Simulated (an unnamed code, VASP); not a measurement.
# One calculation of HfSiO4, two programs

```
CELL_PARAMETERS angstrom
-3.28625 3.28625 2.86234
3.28625 -3.28625 2.86234
3.28625 3.28625 -2.86234
ATOMIC_POSITIONS crystal
Hf 0.00000 0.00000 0.00000
Hf 0.75000 0.25000 0.50000
Si 0.50000 0.50000 0.00000
Si 0.25000 0.75000 0.50000
O 0.68020 0.49570 0.81550
O 0.24570 0.93020 0.31550
O 0.68020 0.86470 0.18450
O 0.61470 0.93020 0.68450
O 0.06980 0.38530 0.31550
O 0.50430 0.31980 0.18450
O 0.06980 0.75430 0.68450
O 0.13530 0.31980 0.81550
```

Alike in both runs: task relaxation of the atoms; functional PBE; k mesh 5 × 5 × 5; occupations fermi-dirac, width 0.05 eV; no spin polarisation.

```csv
,VASP,unnamed code
version,VASP 6.6.1,unnamed code
potentials or method,"VASP PAW PBE potentials, release 64 (Hf_pv, Si, O)",unnamed-code PAW
plane-wave cutoff (eV),520,420
valence electrons in the cell,76,108
```

The unnamed code gave:

```
gap on the k mesh at the Fermi level, each at its own relaxed structure (eV) : 5.65
```

Question: Which values does VASP return?

Answer: gap on the k mesh at the Fermi level, each at its own relaxed structure (eV): 5.62.

VASP's potentials hold 76 valence electrons a cell and the unnamed code's 108, so a difference there can come from the potentials and not from the codes.

Spin-orbit coupling is off throughout. Noted on the unnamed code's run: odd divisions of the mesh miss points on the zone boundary, where band edges often lie, so the gap on the mesh can be too wide.

Time and hardware:

- unnamed code: 15 s of wall time on 4 threads of an Arm Neoverse V1, started by `dft run input.yaml --threads 4 --pin off --max-ram 11264MiB --backend cpu --events-out ev --progress --plain --runs-dir out`.

Each run was timed once on a shared host, so it is rough. The unnamed code's time covers its whole relaxation, of 5 steps. The unnamed code was a development build.
